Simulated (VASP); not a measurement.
A run of VASP 6.6.1 is set up as follows.

Contents of INCAR:

```
PREC     = Accurate       # precision mode
ENCUT    = 400            # plane-wave cutoff, eV
EDIFF    = 1E-6           # SCF threshold, eV
ISMEAR   = -1             # smearing method
SIGMA    = 0.05           # smearing width, eV
LREAL    = F              # projectors in reciprocal space
LASPH    = T              # aspherical terms in the spheres
NELM     = 120            # most SCF steps
ALGO     = Normal         # electronic algorithm
ISIF     = 2              # what is computed and relaxed
LWAVE    = F              # write WAVECAR
LCHARG   = T              # write CHGCAR
GGA      = PS             # functional
LELF     = T              # ELF
LVHAR    = T            
NBANDS   = 124            # bands
GGA_COMPAT= F            
NELMDL   = -8
```

Contents of KPOINTS:

```
Automatic mesh
0
Gamma
  1 1 1
```

POSCAR

```
H2Pt9Se18S
1.0
   11.2500000000      0.0000000000      0.0000000000
   -5.6250000000      9.7427860000      0.0000000000
    0.0000000000      0.0000000000     13.9000000000
Pt Se S H
9 18 1 2
Direct
    0.0253764908      0.0205485371      0.1555611511
    0.0060551137      0.3430435606      0.1733309353
    0.0031849067      0.6772498133      0.1757769784
    0.3419618864      0.0106437727      0.1617913669
    0.3508176100      0.3387018867      0.1602949640
    0.3530595543      0.6775679975      0.1674892086
    0.6752565578      0.0040953378      0.1656762590
    0.6640699226      0.3313220674      0.1941223022
    0.6681854179      0.6878730581      0.1720719424
    0.2217403463      0.0984318038      0.2500287770
    0.1381186000      0.2457305333      0.0806690647
    0.2255691953      0.4203828351      0.2526043165
    0.1193461021      0.5566477597      0.0535683453
    0.1953334473      0.7460802280      0.2570000000
    0.1123229540      0.8840592414      0.0775251799
    0.5403606205      0.0940901299      0.2561582734
    0.4727533217      0.2333110878      0.0584388489
    0.5463288198      0.4424709729      0.2596546763
    0.4485903032      0.5578383842      0.0692733813
    0.5499749247      0.7741009604      0.2621942446
    0.4412790579      0.8753758935      0.0608201439
    0.8607257243      0.1051136708      0.2649856115
    0.7900500011      0.2368111134      0.0816546763
    0.8884585954      0.4568816353      0.2769496403
    0.7892257812      0.5428426735      0.0920791367
    0.8786468996      0.8152493548      0.2533525180
    0.7863298578      0.8990241600      0.0673525180
    0.3769616036      0.8711676516      0.4664604317
    0.4235003968      0.9145741269      0.3716834532
    0.4771924997      0.8354694438      0.4846330935
```

Potentials or basis: VASP PAW PBE potentials, release 64 (Pt, Se, S, H).

Command:

```bash
$ cat potpaw_PBE.64/Pt/POTCAR potpaw_PBE.64/Se/POTCAR potpaw_PBE.64/S/POTCAR potpaw_PBE.64/H/POTCAR > POTCAR
$ mpirun -np 1 vasp_gam > vasp.out
```

(1) What does it give for the largest force?

## Answers

(1) 4.684 eV/Å.

Caveat: the k points lie up to 0.64 Å⁻¹ apart; the atoms stand as in a frame of molecular dynamics; the PAW data sets were made with another functional, which shifts forces and pressure a little.

The PBEsol single point behind this (30 atoms in its input) needed 4.6 min on one MPI rank of AMD EPYC 9R45 (Zen 5). The host was shared with other jobs, which can slow a run.
